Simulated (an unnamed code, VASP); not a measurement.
# Two plane-wave programs on ScIn4

```
Sc In
1.0
     5.64729    0.00000    0.00000
     0.00000    5.64729    0.00000
     0.00000    0.00000    5.64729
Sc In
1 4
Direct
  0.00000 0.00000 0.00000
  0.50000 0.00000 0.00000
  0.00000 0.50000 0.00000
  0.00000 0.00000 0.50000
  0.50000 0.50000 0.50000
```

Alike in both runs: functional PBE; k mesh 8 × 8 × 8; occupations gaussian, width 0.1 eV; no spin polarisation.

The unnamed code relaxed the structure, and its values are those at the end. VASP's run is a single point on that final structure, the one shown.

|  | VASP | unnamed code |
| --- | --- | --- |
| version | VASP 6.6.1 | unnamed code |
| potentials or method | VASP PAW PBE potentials, release 64 (Sc_sv, In_d) | scalar-relativistic, plane waves, PAW |
| plane-wave cutoff (eV) | 520 | 420 |
| valence electrons in the cell | 63 | 63 |

```tsv
	VASP	unnamed code	unnamed code less VASP
gap on the k mesh at the Fermi level (eV)	none	none	-
pressure (GPa)	0.0	0.0	+0.02
```

A gap of «none» marks a metal or a gap that the smearing closes. With one functional, cell and mesh, what is left measures potentials, basis and numerics.

How long it took:

- unnamed code: 44 s of wall time on 1 thread of an Intel Xeon Platinum 8488C (Sapphire Rapids), started by `dft run input.yaml --threads 1 --pin off --max-ram 2560MiB --backend cpu --events-out ev --progress --plain --runs-dir out`.

Each run was timed once on a shared host, so it is rough. The unnamed code's time covers its whole relaxation, of 4 steps. The unnamed code was a development build.
